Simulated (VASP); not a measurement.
# CaB2 (P6/mmm) in VASP: notebook

CaB2 is run at these levels: PBE; tasks: single point.

All numbers are computed with VASP 6.6.1; they aren't measurements. Logs are shortened: lines on timing, memory, paths and dates and some standing lists are left out, and cuts for length are marked.

**1. The cell of the first run**

Symmetry: P6/mmm, No. 191, hexagonal system. Conventional cell: a = 3.542 Å, b = 3.542 Å, c = 3.479 Å, α = 90.00°, β = 90.00°, γ = 120.00°. Within 3.5 Å of Ca (site symmetry 6/mmm) lie 12 B at 2.68 Å and 2 Ca at 3.48 Å. B (site symmetry -6m2) has 3 B at 2.05 Å and 6 Ca at 2.68 Å within 2.7 Å.

**2. Single point, PBE (Be replaced by Ca, lengths x 1.182, strained)**

INCAR reads:

```
  PREC = Accurate
  ENCUT = 520
  EDIFF = 1E-6
  ISMEAR = 0
  SIGMA = 0.1
  LREAL = False
  LASPH = True
  NELM = 100
  ALGO = Normal
  ISIF = 2
  LWAVE = False
  LCHARG = True
  GGA = PE
  LELF = True
  LVHAR = True
  NBANDS = 15
```

KPOINTS reads:

```
regular mesh
0
Gamma
  6 6 6
```

POSCAR reads:

```
CaB2
1.0
    3.5420649990      0.0000000000      0.0000000000
   -1.7710324994      3.0675182710      0.0000000000
    0.0000000000      0.0000000000      3.4787660247
Ca B
1 2
Direct
    0.0000000000      0.0000000000      0.0000000000
    0.3333333300      0.6666666700      0.5000000000
    0.6666666700      0.3333333300      0.5000000000
```

Potentials or basis: VASP PAW PBE potentials, release 64 (Ca_sv, B).

Run with:

```console
$ cat potpaw_PBE.64/Ca_sv/POTCAR potpaw_PBE.64/B/POTCAR > POTCAR
$ mpirun -np 1 vasp_std > vasp.out
```

OUTCAR:

```text
PREC = Accurate
   ENCUT = 520
   EDIFF = 1E-6
   ISMEAR = 0
   LREAL = False
   LASPH = True
   NELM = 100
   ISIF = 2
   GGA = PE

 ion  position               nearest neighbor table
   1  0.000  0.000  0.000-
   2  0.333  0.667  0.500-   3 2.05   3 2.05   3 2.05
   3  0.667  0.333  0.500-   2 2.05   2 2.05   2 2.05

  LATTYP: Found a hexagonal cell.
 ALAT       =     3.5420649990
 C/A-ratio  =     0.9821293583

  Lattice vectors:

 A1 = (   3.5420649990,   0.0000000000,   0.0000000000)
 A2 = (  -1.7710324994,   3.0675182710,   0.0000000000)
 A3 = (   0.0000000000,   0.0000000000,   3.4787660247)

Analysis of symmetry for initial positions (statically):
=====================================================================
 Subroutine PRICEL returns:
 Original cell was already a primitive cell.

 Routine SETGRP: Setting up the symmetry group for a
 hexagonal supercell.

 Subroutine GETGRP returns: Found 24 space group operations
 (whereof 24 operations were pure point group operations)
 out of a pool of 24 trial point group operations.

The static configuration has the point symmetry D_6h.

Analysis of symmetry for dynamics (positions and initial velocities):
=====================================================================
 Subroutine PRICEL returns:
 Original cell was already a primitive cell.

 Routine SETGRP: Setting up the symmetry group for a
 hexagonal supercell.

 Subroutine GETGRP returns: Found 24 space group operations
 (whereof 24 operations were pure point group operations)
 out of a pool of 24 trial point group operations.

The dynamic configuration has the point symmetry D_6h.

 Subroutine INISYM returns: Found 24 space group operations
 (whereof 24 operations are pure point group operations),
 and found     1 'primitive' translations

----------------------------------------------------------------------------------------

                                     Primitive cell

  volume of cell :      37.7980

  direct lattice vectors                    reciprocal lattice vectors
     3.542064999  0.000000000  0.000000000     0.282321188  0.162998214  0.000000000
    -1.771032499  3.067518271  0.000000000     0.000000000  0.325996428  0.000000000
     0.000000000  0.000000000  3.478766025     0.000000000  0.000000000  0.287458252

  length of vectors
     3.542064999  3.542064999  3.478766025     0.325996428  0.325996428  0.287458252

  position of ions in fractional coordinates (direct lattice)
     0.000000000  0.000000000  0.000000000
     0.333333330  0.666666670  0.500000000
     0.666666670  0.333333330  0.500000000

  ion indices of the primitive-cell ions
   primitive index   ion index
                 1           1
                 2           2
                 3           3

----------------------------------------------------------------------------------------

 KPOINTS: regular mesh

Automatic generation of k-mesh.
 Grid dimensions read from file:
 generate k-points for:    6    6    6

 Generating k-lattice:

  Cartesian coordinates                     Fractional coordinates (reciprocal lattice)
     0.047053531  0.027166369  0.000000000     0.166666667  0.000000000  0.000000000
     0.000000000  0.054332738  0.000000000     0.000000000  0.166666667  0.000000000
     0.000000000  0.000000000  0.047909709     0.000000000  0.000000000  0.166666667

  Length of vectors
     0.054332738  0.054332738  0.047909709

  Shift w.r.t. Gamma in fractional coordinates (k-lattice)
     0.000000000  0.000000000  0.000000000

 Subroutine IBZKPT returns following result:
 ===========================================

 Found     28 irreducible k-points:

 Following reciprocal coordinates:
            Coordinates               Weight
  0.000000  0.000000  0.000000      1.000000
  0.166667  0.000000  0.000000      6.000000
  0.333333  0.000000  0.000000      6.000000
  0.500000  0.000000  0.000000      3.000000
  0.166667  0.166667  0.000000      6.000000
  0.333333  0.166667  0.000000     12.000000
[... 16 lines left out ...]
  0.166667  0.000000  0.500000      6.000000
  0.333333  0.000000  0.500000      6.000000
 [... further k-points ...]
   k-points           NKPTS =     28   k-points in BZ     NKDIM =     28   number of bands    NBANDS=     15
   number of dos      NEDOS =    301   number of ions     NIONS =      3
   total plane-waves  NPLWV =  21952
   dimension x,y,z NGX =    28 NGY =   28 NGZ =   28
   dimension x,y,z NGXF=    56 NGYF=   56 NGZF=   56
   ions per type =               1   2
   NGX,Y,Z   is equivalent  to a cutoff of  13.14, 13.14, 13.38 a.u.
   NGXF,Y,Z  is equivalent  to a cutoff of  26.28, 26.28, 26.76 a.u.
 SYSTEM =  unknown system
   PREC   = accura    normal or accurate (medium, high low for compatibility)
   ISTART =      0    job   : 0-new  1-cont  2-samecut
   ICHARG =      2    charge: 1-file 2-atom 10-const
   ISPIN  =      1    spin polarized calculation?
   LNONCOLLINEAR =      F non collinear calculations
   LSORBIT =      F    spin-orbit coupling
   LASPH  =      T    aspherical Exc in radial PAW
   ENCUT  =  520.0 eV  38.22 Ry    6.18 a.u.   6.59  6.59  6.47*2*pi/ulx,y,z
   NELM   =    100;   NELMIN=  2; NELMDL= -5     # of ELM steps
   EDIFF  = 0.1E-05   stopping-criterion for ELM
   LREAL  =      F    real-space projection
   EDIFFG = 0.1E-04   stopping-criterion for IOM
   NSW    =      0    number of steps for IOM
   IBRION =     -1    ionic relax: 0-MD 1-quasi-New 2-CG
   NFREE  =      0    steps in history (QN), initial steepest desc. (CG)
   ISIF   =      2    stress and relaxation
   ISYM   =      2    0-nonsym 1-usesym 2-fastsym
   POTIM  = 0.5000    time-step for ionic-motion
   TEBEG  =    0.0;   TEEND  =   0.0 temperature during run
   PSTRESS=    0.0 pullay stress
   NELECT =      16.0000    total number of electrons
   NUPDOWN=      -1.0000    fix difference up-down
   EMIN   =  10.00;   EMAX   =-10.00  energy-range for DOS
   EFERMI =   0.00;   METHOD = LEGACY
   ISMEAR =     0;   SIGMA  =   0.10  broadening in eV -4-tet -1-fermi 0-gaus
   EFERMI_NEDOS =   21; number of points for ismear=-14 and -15
   IALGO  =     38    algorithm
   IMIX   =      4    mixing-type and parameters
     AMIX     =   0.40;   BMIX     =  1.00
     AMIX_MAG =   1.60;   BMIX_MAG =  1.00
  volume/ion in A,a.u.               =      12.60        85.02
  Fermi-wavevector in a.u.,A,eV,Ry     =   1.229207  2.322865 20.557736  1.510951
  Thomas-Fermi vector in A             =   2.364104
   LORBIT       =      0    0 simple, 1 ext, 2 COOP (PROOUT), +10 PAW based schemes
   GGA     = PE    functional components
   LHFCALC =     F    Hartree Fock is set to
   AEXX    =    0.0000 exact exchange contribution
   IVDW    =     0    specifies the selected vdW correction
   LEPSILON=     F    determine dielectric tensor
   LRPA    =     F    only Hartree local field effects (RPA)
 non-spin polarized calculation
 Gauss-broadening in eV      SIGMA  =   0.10
  energy-cutoff  :      520.00
  volume of cell :       37.80
 maximum number of plane-waves:      1057
 NGX is ok and might be reduce to    28
   NGX = 13   NGY = 13   NGZ = 13

 number of electron      16.0000002 magnetization

 Free energy of the ion-electron system (eV)
  ---------------------------------------------------
  ext. energy  EPLUGINS =         0.00000000
  ---------------------------------------------------
  free energy    TOTEN  =       -14.78055046 eV

  energy without entropy =      -14.77247057  energy(sigma->0) =      -14.77651051

 E-fermi :   4.3118     XC(G=0): -10.7650

 val. band max:        4.3026204092   @ k =   0.1667   0.1667   0.0000
 cond. band min:       4.3240551779   @ k =   0.5000   0.0000   0.0000
 fundamental gap:      0.0214347687
 Fermi energy:         4.3117973043

 k-point     1 :       0.0000    0.0000    0.0000
  band No.  band energies     occupation
      1     -34.7312      2.00000
      2     -15.7841      2.00000
      3     -15.6852      2.00000
      4     -15.6852      2.00000
      5      -5.6543      2.00000
      6       3.4357      2.00000
      7       3.4357      2.00000
      8       4.3518      0.57139
      9       6.1028      0.00000
     10       7.5553      0.00000
     11       9.5750      0.00000
     12       9.5750      0.00000
     13      10.7792      0.00000
     14      10.7792      0.00000
     15      11.3713      0.00000

 k-point     2 :       0.1667    0.0000    0.0000
  band No.  band energies     occupation
      1     -34.7206      2.00000
      2     -15.7975      2.00000
      3     -15.7667      2.00000
      4     -15.7088      2.00000
      5      -5.2264      2.00000
      6       1.9781      2.00000
      7       3.2521      2.00000
      8       4.2917      1.22322
      9       6.0914      0.00000
     10       8.3364      0.00000
     11       9.6974      0.00000
     12      10.0831      0.00000
     13      10.3308      0.00000
     14      10.5995      0.00000
     15      11.6217      0.00000

 k-point     3 :       0.3333    0.0000    0.0000
  band No.  band energies     occupation
      1     -34.6992      2.00000
      2     -16.0115      2.00000
      3     -15.7556      2.00000
      4     -15.7318      2.00000
      5      -4.0612      2.00000
      6      -0.2638      2.00000
      7       2.9124      2.00000
      8       4.2724      1.42307
      9       5.4642      0.00000
     10       8.7475      0.00000
     11       9.4157      0.00000
     12      10.2733      0.00000
     13      10.3506      0.00000
     14      11.7597      0.00000
     15      13.1502      0.00000

 k-point     4 :       0.5000    0.0000    0.0000
  band No.  band energies     occupation
      1     -34.6884      2.00000
      2     -16.1139      2.00000
      3     -15.7788      2.00000
      4     -15.7143      2.00000
      5      -2.5944      2.00000
      6      -2.0913      2.00000
      7       2.7553      2.00000
      8       4.3241      0.86237
      9       5.0600      0.00000
     10       8.0224      0.00000
     11      10.1238      0.00000
     12      10.8344      0.00000
     13      11.1760      0.00000
     14      11.8576      0.00000
     15      12.1778      0.00000
[... 307 lines left out ...]
 k-point    22 :       0.0000    0.0000    0.5000
  band No.  band energies     occupation
      1     -34.7029      2.00000
      2     -16.1893      2.00000
      3     -15.6489      2.00000
      4     -15.6489      2.00000
      5      -4.0057      2.00000
      6       0.0521      2.00000
      7       4.4717      0.02370
      8       4.4717      0.02370
      9       6.8259      0.00000
     10       6.8259      0.00000
     11       8.6844      0.00000
     12       8.6844      0.00000
     13       8.9790      0.00000
     14       9.2131      0.00000
     15      10.9568      0.00000

 k-point    23 :       0.1667    0.0000    0.5000
  band No.  band energies     occupation
      1     -34.6927      2.00000
      2     -16.1542      2.00000
      3     -15.7461      2.00000
      4     -15.6692      2.00000
      5      -3.8440      2.00000
      6       0.5667      2.00000
      7       2.6574      2.00000
      8       3.4513      2.00000
      9       6.5050      0.00000
     10       7.6353      0.00000
     11       8.4349      0.00000
     12       9.1682      0.00000
     13      10.4167      0.00000
     14      11.1436      0.00000
     15      11.6527      0.00000

 k-point    24 :       0.3333    0.0000    0.5000
  band No.  band energies     occupation
      1     -34.6724      2.00000
      2     -16.0831      2.00000
      3     -15.9337      2.00000
      4     -15.7093      2.00000
      5      -3.3631      2.00000
      6       0.4450      2.00000
      7       1.8555      2.00000
      8       2.4038      2.00000
      9       4.7060      0.00000
     10       8.1797      0.00000
     11      10.4653      0.00000
     12      10.9930      0.00000
     13      11.5687      0.00000
     14      12.8612      0.00000
     15      13.2381      0.00000

 [... further k-points ...]
[... 5 lines left out ...]
  --------------------------------------------------------------------------------------
  -------------------------------------------------------------------------------------
  Total       -3.8360828     -3.8360828      5.0336336     -0.0000000      0.0000000      0.0000000
  in kB     -162.6034088   -162.6034088    213.3650460     -0.0000000      0.0000000      0.0000000
  external PRESSURE =     -37.2805905 kB  Pullay stress =       0.0000000 kB

 VOLUME and BASIS-vectors are now :
 -----------------------------------------------------------------------------
  energy-cutoff  :      520.00
  volume of cell :       37.80
      direct lattice vectors                 reciprocal lattice vectors
     3.542064999  0.000000000  0.000000000     0.282321188  0.162998214  0.000000000
    -1.771032499  3.067518271  0.000000000     0.000000000  0.325996428  0.000000000
     0.000000000  0.000000000  3.478766025     0.000000000  0.000000000  0.287458252

 POSITION                                       TOTAL-FORCE (eV/Angst)
 -----------------------------------------------------------------------------------
      0.00000      0.00000      0.00000        -0.000000      0.000000     -0.000000
     -0.00000      2.04501      1.73938        -0.000000      0.000000     -0.000000
      1.77103      1.02251      1.73938         0.000000      0.000000      0.000000
 -----------------------------------------------------------------------------------
    total drift:                               -0.000000     -0.000000     -0.000000

  FREE ENERGIE OF THE ION-ELECTRON SYSTEM (eV)
  ---------------------------------------------------
  free  energy   TOTEN  =       -14.7805504620 eV

  energy  without entropy=      -14.7724705651  energy(sigma->0) =      -14.77651051
```

It took 7.6 s on 1 thread of AMD EPYC 9R45 (Zen 5), shared host; peak memory 0.13 GiB.

Results:

```yaml
Free_energy: -14.7806 eV
Pressure: -3.7 GPa
Band_gap_on_the_k_mesh: zero (band 8 reaches 5.46 eV, above the bottom of band 9 at 3.33 eV)
```

Caveat: the cell differs from its parent crystal (Be replaced by Ca, lengths x 1.182, strained).

**3. Single point, PBE (Be replaced by Ca, lengths x 1.182, strained)**

INCAR reads:

```
SYSTEM = CaB2
PREC = Accurate ; ENCUT = 520
EDIFF = 1E-7 ; ISMEAR = 0
SIGMA = 0.1 ; LREAL = .False.
LASPH = .True. ; NELM = 100
ALGO = Normal ; ISIF = 2
LWAVE = .False. ; LCHARG = .False.
GGA = PE ; NBANDS = 15
```

KPOINTS reads:

```
regular mesh
0
Gamma
  15 15 12
  0 0 0
```

POSCAR is that of step 2.

Potentials or basis: VASP PAW PBE potentials, release 64 (Ca_sv, B).

Run with:

```console
$ cat potpaw_PBE.64/Ca_sv/POTCAR potpaw_PBE.64/B/POTCAR > POTCAR
$ mpirun -np 1 vasp_std > vasp.out
```

Wall time 58 s (1 thread of AMD EPYC 9R45 (Zen 5), shared host); peak memory 0.21 GiB.

The run converged. Its results:

```
Free energy            : -14.7821 eV
Pressure               : -3.7 GPa
Band gap on the k mesh : zero (band 8 reaches 5.46 eV, above the bottom of band 9 at 3.33 eV)
```

Stress tensor (GPa, compression positive):
```
-15.93   0.00   0.00
  0.00 -15.93   0.00
  0.00   0.00  20.77
```

Levels at points of the mesh, in eV from the Fermi level:
```csv
k point,band 6,band 7,band 8,band 9,band 10,band 11
"(0.00, 0.00, 0.00)",-0.83,-0.83,0.08,1.83,3.28,5.31
"(0.00, 0.00, 0.50)",-4.22,0.20,0.20,2.56,2.56,4.42
```

Caveat: the cell differs from its parent crystal (Be replaced by Ca, lengths x 1.182, strained).
